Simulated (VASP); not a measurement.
# B2Se (P6_3mc) in VASP: notebook

The runs below take B2Se through single point, with PBE.

Program: VASP 6.6.1. These are calculated values, not measurements. Logs are shortened: lines on timing, memory, paths and dates and some standing lists are left out, and cuts for length are marked.

### 1 The cell of the first run

The structure is hexagonal, space group P6_3mc (No. 186). Conventional cell: a = 3.120 Å, b = 3.120 Å, c = 9.835 Å, α = 90.00°, β = 90.00°, γ = 120.00°. Within 2.9 Å of B (site symmetry 3m) lie 3 Se at 2.18 Å. Within 2.9 Å of B (site symmetry 3m) lie 3 Se at 2.18 Å. Se (site symmetry 3m) has 6 B at 2.18 Å within 2.9 Å.

### 2 Single point, PBE

INCAR reads:

```
ALGO = Normal ; EDIFF = 1E-6
ENCUT = 500 ; GGA = PE
GGA_COMPAT = F ; ISIF = 2
ISMEAR = 0 ; LASPH = T
LCHARG = F ; LREAL = F
LWAVE = F ; NBANDS = 21
NELM = 120 ; PREC = Accurate
SIGMA = 0.1
```

KPOINTS reads:

```
k-points
0
Gamma
  6 6 2
```

POSCAR reads:

```
B2Se
1.0
    3.1201043710      0.0000000000      0.0000000000
   -1.5600521855      2.7020896477      0.0000000000
    0.0000000000      0.0000000000      9.8347895255
B Se
4 2
Direct
    0.3333333333      0.6666666667      0.0000000000
    0.6666666667      0.3333333333      0.5000000000
    0.0000000000      0.0000000000      0.2500000000
    0.0000000000      0.0000000000      0.7500000000
    0.3333333333      0.6666666667      0.3750000000
    0.6666666667      0.3333333333      0.8750000000
```

Potentials or basis: VASP PAW PBE potentials, release 64 (B, Se).

Run with:

```sh
$ cat potpaw_PBE.64/B/POTCAR potpaw_PBE.64/Se/POTCAR > POTCAR
$ mpirun -np 1 vasp_std > vasp.out
```

OUTCAR:

```text
EDIFF = 1E-6
   ENCUT = 500
   GGA = PE
   ISIF = 2
   ISMEAR = 0
   LASPH = T
   LREAL = F
   NELM = 120
   PREC = Accurate

 ion  position               nearest neighbor table
   1  0.333  0.667  0.000-   6 2.18   6 2.18   6 2.18
   2  0.667  0.333  0.500-   5 2.18   5 2.18   5 2.18
   3  0.000  0.000  0.250-   5 2.18   5 2.18   5 2.18
   4  0.000  0.000  0.750-   6 2.18   6 2.18   6 2.18
   5  0.333  0.667  0.375-   2 2.18   2 2.18   3 2.18   3 2.18   3 2.18   2 2.18
   6  0.667  0.333  0.875-   1 2.18   1 2.18   4 2.18   4 2.18   4 2.18   1 2.18

  LATTYP: Found a hexagonal cell.
 ALAT       =     3.1201043710
 C/A-ratio  =     3.1520706861

  Lattice vectors:

 A1 = (   3.1201043710,   0.0000000000,   0.0000000000)
 A2 = (  -1.5600521855,   2.7020896477,   0.0000000000)
 A3 = (   0.0000000000,   0.0000000000,   9.8347895255)

Analysis of symmetry for initial positions (statically):
=====================================================================
 Subroutine PRICEL returns:
 Original cell was already a primitive cell.

 Routine SETGRP: Setting up the symmetry group for a
 hexagonal supercell.

 Subroutine GETGRP returns: Found 12 space group operations
 (whereof  6 operations were pure point group operations)
 out of a pool of 24 trial point group operations.

The static configuration has the point symmetry C_3v.
 The point group associated with its full space group is C_6v.

Analysis of symmetry for dynamics (positions and initial velocities):
=====================================================================
 Subroutine PRICEL returns:
 Original cell was already a primitive cell.

 Routine SETGRP: Setting up the symmetry group for a
 hexagonal supercell.

 Subroutine GETGRP returns: Found 12 space group operations
 (whereof  6 operations were pure point group operations)
 out of a pool of 24 trial point group operations.

The dynamic configuration has the point symmetry C_3v.
 The point group associated with its full space group is C_6v.

 Subroutine INISYM returns: Found 12 space group operations
 (whereof  6 operations are pure point group operations),
 and found     1 'primitive' translations

----------------------------------------------------------------------------------------

                                     Primitive cell

  volume of cell :      82.9152

  direct lattice vectors                    reciprocal lattice vectors
     3.120104371  0.000000000  0.000000000     0.320502099  0.185041973  0.000000000
    -1.560052186  2.702089648  0.000000000     0.000000000  0.370083946  0.000000000
     0.000000000  0.000000000  9.834789525     0.000000000  0.000000000  0.101679858

  length of vectors
     3.120104371  3.120104371  9.834789525     0.370083946  0.370083946  0.101679858

  position of ions in fractional coordinates (direct lattice)
     0.333333333  0.666666667  0.000000000
     0.666666667  0.333333333  0.500000000
     0.000000000  0.000000000  0.250000000
     0.000000000  0.000000000  0.750000000
     0.333333333  0.666666667  0.375000000
     0.666666667  0.333333333  0.875000000

  ion indices of the primitive-cell ions
   primitive index   ion index
                 1           1
                 2           2
                 3           3
                 4           4
                 5           5
                 6           6

----------------------------------------------------------------------------------------

 KPOINTS: k-points

Automatic generation of k-mesh.
 Grid dimensions read from file:
 generate k-points for:    6    6    2

 Generating k-lattice:

  Cartesian coordinates                     Fractional coordinates (reciprocal lattice)
     0.053417016  0.030840329  0.000000000     0.166666667  0.000000000  0.000000000
     0.000000000  0.061680658  0.000000000     0.000000000  0.166666667  0.000000000
     0.000000000  0.000000000  0.050839929     0.000000000  0.000000000  0.500000000

  Length of vectors
     0.061680658  0.061680658  0.050839929

  Shift w.r.t. Gamma in fractional coordinates (k-lattice)
     0.000000000  0.000000000  0.000000000

 Subroutine IBZKPT returns following result:
 ===========================================

 Found     14 irreducible k-points:

 Following reciprocal coordinates:
            Coordinates               Weight
  0.000000  0.000000  0.000000      1.000000
  0.166667  0.000000  0.000000      6.000000
  0.333333  0.000000  0.000000      6.000000
  0.500000 -0.000000  0.000000      3.000000
  0.166667  0.166667  0.000000      6.000000
  0.333333  0.166667  0.000000     12.000000
  0.333333  0.333333  0.000000      2.000000
  0.000000  0.000000  0.500000      1.000000
  0.166667  0.000000  0.500000      6.000000
  0.333333  0.000000  0.500000      6.000000
  0.500000 -0.000000  0.500000      3.000000
  0.166667  0.166667  0.500000      6.000000
  0.333333  0.166667  0.500000     12.000000
  0.333333  0.333333  0.500000      2.000000
   k-points           NKPTS =     14   k-points in BZ     NKDIM =     14   number of bands    NBANDS=     21
   number of dos      NEDOS =    301   number of ions     NIONS =      6
   total plane-waves  NPLWV =  41472
   dimension x,y,z NGX =    24 NGY =   24 NGZ =   72
   dimension x,y,z NGXF=    48 NGYF=   48 NGZF=  144
   ions per type =               4   2
   NGX,Y,Z   is equivalent  to a cutoff of  12.79, 12.79, 12.17 a.u.
   NGXF,Y,Z  is equivalent  to a cutoff of  25.58, 25.58, 24.34 a.u.
 SYSTEM =  unknown system
   PREC   = accura    normal or accurate (medium, high low for compatibility)
   ISTART =      0    job   : 0-new  1-cont  2-samecut
   ICHARG =      2    charge: 1-file 2-atom 10-const
   ISPIN  =      1    spin polarized calculation?
   LNONCOLLINEAR =      F non collinear calculations
   LSORBIT =      F    spin-orbit coupling
   LASPH  =      T    aspherical Exc in radial PAW
   ENCUT  =  500.0 eV  36.75 Ry    6.06 a.u.   5.69  5.69 17.93*2*pi/ulx,y,z
   NELM   =    120;   NELMIN=  2; NELMDL= -5     # of ELM steps
   EDIFF  = 0.1E-05   stopping-criterion for ELM
   LREAL  =      F    real-space projection
   EDIFFG = 0.1E-04   stopping-criterion for IOM
   NSW    =      0    number of steps for IOM
   IBRION =     -1    ionic relax: 0-MD 1-quasi-New 2-CG
   NFREE  =      0    steps in history (QN), initial steepest desc. (CG)
   ISIF   =      2    stress and relaxation
   ISYM   =      2    0-nonsym 1-usesym 2-fastsym
   POTIM  = 0.5000    time-step for ionic-motion
   TEBEG  =    0.0;   TEEND  =   0.0 temperature during run
   PSTRESS=    0.0 pullay stress
   NELECT =      24.0000    total number of electrons
   NUPDOWN=      -1.0000    fix difference up-down
   EMIN   =  10.00;   EMAX   =-10.00  energy-range for DOS
   EFERMI =   0.00;   METHOD = LEGACY
   ISMEAR =     0;   SIGMA  =   0.10  broadening in eV -4-tet -1-fermi 0-gaus
   EFERMI_NEDOS =   21; number of points for ismear=-14 and -15
   IALGO  =     38    algorithm
   IMIX   =      4    mixing-type and parameters
     AMIX     =   0.40;   BMIX     =  1.00
     AMIX_MAG =   1.60;   BMIX_MAG =  1.00
  volume/ion in A,a.u.               =      13.82        93.26
  Fermi-wavevector in a.u.,A,eV,Ry     =   1.082931  2.046442 15.956076  1.172739
  Thomas-Fermi vector in A             =   2.218984
   LORBIT       =      0    0 simple, 1 ext, 2 COOP (PROOUT), +10 PAW based schemes
   GGA     = PE    functional components
   LHFCALC =     F    Hartree Fock is set to
   AEXX    =    0.0000 exact exchange contribution
   IVDW    =     0    specifies the selected vdW correction
   LEPSILON=     F    determine dielectric tensor
   LRPA    =     F    only Hartree local field effects (RPA)
 non-spin polarized calculation
 Gauss-broadening in eV      SIGMA  =   0.10
  energy-cutoff  :      500.00
  volume of cell :       82.92
 maximum number of plane-waves:      2123
 NGX is ok and might be reduce to    24

 number of electron      24.0000000 magnetization

 Free energy of the ion-electron system (eV)
  ---------------------------------------------------
  ext. energy  EPLUGINS =         0.00000000
  ---------------------------------------------------
  free energy    TOTEN  =       -21.88107815 eV

  energy without entropy =      -21.84591450  energy(sigma->0) =      -21.86349633

 E-fermi :   5.0248     XC(G=0): -10.2989

 val. band max:        5.0058009312   @ k =   0.3333   0.1667   0.0000
 cond. band min:       5.0359756774   @ k =   0.3333   0.1667   0.5000
 fundamental gap:      0.0301747462
 Fermi energy:         5.0247646947

 k-point     1 :       0.0000    0.0000    0.0000
  band No.  band energies     occupation
      1     -13.0486      2.00000
      2     -12.9876      2.00000
      3      -5.1522      2.00000
      4      -4.1772      2.00000
      5      -0.3039      2.00000
      6       3.3553      2.00000
[... 13 lines left out ...]
     20      10.2296      0.00000
     21      10.6111      0.00000

 k-point     2 :       0.1667    0.0000    0.0000
  band No.  band energies     occupation
      1     -12.5757      2.00000
      2     -12.5157      2.00000
      3      -4.6893      2.00000
      4      -3.7380      2.00000
      5      -0.1570      2.00000
      6       0.2481      2.00000
[... 13 lines left out ...]
     20      11.0933      0.00000
     21      11.1033      0.00000

 k-point     3 :       0.3333    0.0000    0.0000
  band No.  band energies     occupation
      1     -11.2656      2.00000
      2     -11.2122      2.00000
      3      -3.8871      2.00000
      4      -3.7806      2.00000
      5      -3.1379      2.00000
      6      -2.3387      2.00000
[... 13 lines left out ...]
     20      11.4905      0.00000
     21      11.6085      0.00000
[... 217 lines left out ...]
 k-point    13 :       0.3333    0.1667    0.5000
  band No.  band energies     occupation
      1     -10.2144      2.00000
      2     -10.2144      2.00000
      3      -4.9044      2.00000
      4      -4.9044      2.00000
      5      -2.1138      2.00000
      6      -2.1138      2.00000
[... 13 lines left out ...]
     20      11.0609      0.00000
     21      12.2056      0.00000

 k-point    14 :       0.3333    0.3333    0.5000
  band No.  band energies     occupation
      1      -9.5240      2.00000
      2      -9.5240      2.00000
      3      -4.3734      2.00000
      4      -4.3734      2.00000
      5      -4.3683      2.00000
      6      -4.3683      2.00000
[... 13 lines left out ...]
     20      12.4190      0.00000
     21      12.8504      0.00000

------------------------ aborting loop because EDIFF is reached ----------------------------------------

  FORCE on cell =-STRESS in cart. coord.  units (eV):
  Direction    XX          YY          ZZ          XY          YZ          ZX
  --------------------------------------------------------------------------------------
  -------------------------------------------------------------------------------------
  Total        5.2329589      5.2329589     -3.0904301      0.0000000      0.0000000     -0.0000000
  in kB      101.1169500    101.1169500    -59.7166678      0.0000000      0.0000000     -0.0000000
  external PRESSURE =      47.5057441 kB  Pullay stress =       0.0000000 kB

 VOLUME and BASIS-vectors are now :
 -----------------------------------------------------------------------------
  energy-cutoff  :      500.00
  volume of cell :       82.92
      direct lattice vectors                 reciprocal lattice vectors
     3.120104371  0.000000000  0.000000000     0.320502099  0.185041973  0.000000000
    -1.560052186  2.702089648  0.000000000     0.000000000  0.370083946  0.000000000
     0.000000000  0.000000000  9.834789525     0.000000000  0.000000000  0.101679858

 POSITION                                       TOTAL-FORCE (eV/Angst)
 -----------------------------------------------------------------------------------
     -0.00000      1.80139      0.00000        -0.000000      0.000000      1.380406
      1.56005      0.90070      4.91739         0.000000      0.000000      1.380406
      0.00000      0.00000      2.45870        -0.000000      0.000000     -1.500213
      0.00000      0.00000      7.37609        -0.000000      0.000000     -1.500213
     -0.00000      1.80139      3.68805        -0.000000     -0.000000      0.119806
      1.56005      0.90070      8.60544         0.000000     -0.000000      0.119806
 -----------------------------------------------------------------------------------
    total drift:                               -0.000000     -0.000000      0.000152

  FREE ENERGIE OF THE ION-ELECTRON SYSTEM (eV)
  ---------------------------------------------------
  free  energy   TOTEN  =       -21.8810781519 eV

  energy  without entropy=      -21.8459145031  energy(sigma->0) =      -21.86349633
```

Run time: 39 s. Hardware: 1 thread of Intel Xeon (Emerald Rapids), shared host; peak memory 0.19 GiB.

What came out:

```
Free energy            : -21.8811 eV
Pressure               : 4.8 GPa
Largest force          : 1.500 eV/Å
Band gap on the k mesh : zero (bands 12 and 13 overlap by 1.76 eV)
```

Forces in eV/Å, atoms in the order of the input:
```
B    0.000  0.000  1.380
B    0.000  0.000  1.380
B    0.000  0.000 -1.500
B    0.000  0.000 -1.500
Se   0.000  0.000  0.120
Se   0.000  0.000  0.120
```

Stress tensor (GPa, compression positive):
```
10.11  0.00  0.00
 0.00 10.11  0.00
 0.00  0.00 -5.97
```

Levels at points of the mesh, in eV from the Fermi level:
| k point | band 10 | band 11 | band 12 | band 13 | band 14 | band 15 |
| --- | --- | --- | --- | --- | --- | --- |
| (0.00, 0.00, 0.00) | -1.55 | -0.71 | 1.54 | 1.54 | 1.75 | 1.75 |
| (0.50, 0.00, 0.00) | -4.32 | -1.48 | -0.81 | 0.06 | 0.84 | 1.27 |
| (0.00, 0.00, 0.50) | -1.65 | 1.64 | 1.64 | 1.64 | 1.64 | 1.76 |
| (0.50, 0.00, 0.50) | -4.41 | -0.67 | -0.67 | 0.09 | 0.09 | 1.60 |

Caveat: the k points lie up to 0.39 Å⁻¹ apart, too coarse for converged energies and pressures of a metal; forces of over 1 eV/Å act on the atoms, so gaps and moduli don't describe the material at rest.

(Part 1 of 2 ends here.)

The gap in the log of VASP goes by the Fermi energy; the results here count the filled bands.